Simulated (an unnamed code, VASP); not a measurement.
## NaI in VASP and in the unnamed code

Contents of INCAR:

```
PREC = Accurate
ENCUT = 500
EDIFF = 1E-6
ISMEAR = 0
SIGMA = 0.05
LREAL = F
LASPH = T
NELM = 120
ALGO = Normal
ISIF = 2
LWAVE = F
LCHARG = F
GGA = PE
NBANDS = 22
GGA_COMPAT = F
```

Contents of KPOINTS:

```
Automatic mesh
0
Gamma
  6 8 4
```

Contents of POSCAR:

```
NaI
1.0
    4.6222093067      0.0000000000      0.0000000000
    0.0000000000      4.2697016003      0.0000000000
    0.0000000000      0.0000000000      7.7983840000
Na I
2 2
Direct
    0.2500000000      0.5000000000      0.2750310000
    0.7500000000      0.5000000000      0.7249690000
    0.2500000000      0.0000000000      0.7424270000
    0.7500000000      0.0000000000      0.2575730000
```

Input for the unnamed code:

```yaml
crystal:
  lattice:
    - [4.6222093067, 0.0, 0.0]
    - [0.0, 4.2697016003, 0.0]
    - [0.0, 0.0, 7.798384]
  atoms:
    - { symbol: Na, position: [0.25, 0.5, 0.275031] }
    - { symbol: Na, position: [0.75, 0.5, 0.724969] }
    - { symbol: I, position: [0.25, 0.0, 0.742427] }
    - { symbol: I, position: [0.75, 0.0, 0.257573] }
basis:
  ecutwfc: 420
  fft_grid_basis: typed
kpoints:
  mp_grid: { grid: [6, 8, 4] }
hamiltonian:
  xc: pbe
scf:
  occupations: { method: gaussian, width: 0.05 }
output:
  forces: true
  stress: true
  eigenvalues: true
  bader: true
  write_density: true
  volumetric_format: npy
  elf: true
```

Alike in both runs: task single point; functional PBE; k mesh 6 × 8 × 4; occupations gaussian, width 0.05 eV; no spin polarisation.

```csv
,VASP,unnamed code
version,VASP 6.6.1,unnamed code
potentials or method,"VASP PAW PBE potentials, release 64 (Na_pv, I)","scalar-relativistic, plane waves, PAW"
plane-wave cutoff (eV),500,420
valence electrons in the cell,28,52
```

```tsv
	VASP	unnamed code	unnamed code less VASP
gap on the k mesh at the Fermi level (eV)	2.75	2.75	+0.001
pressure (GPa)	0.2	0.1	-0.01
traceless stress, the component that is largest in VASP (GPa)	0.05	0.06	+0.012
rms of the force components (eV/Å)	0.012	0.012	-0.0001
```

Atom by atom the forces differ by 0.000 eV/Å (rms over components). VASP's potentials hold 28 valence electrons a cell and the unnamed code's 52, so a difference there can come from the potentials and not from the codes.

Neither program's run includes spin-orbit coupling.

Run times:

- unnamed code: 39 s of wall time on 1 thread of an Arm Neoverse V1, started by `dft run input.yaml --threads 1 --pin off --max-ram 2560MiB --backend cpu --events-out ev --progress --plain --runs-dir out`.

Each time is that of a single run on a shared host, so it is rough. A time includes anything else that the run computed. The unnamed code was a development build.
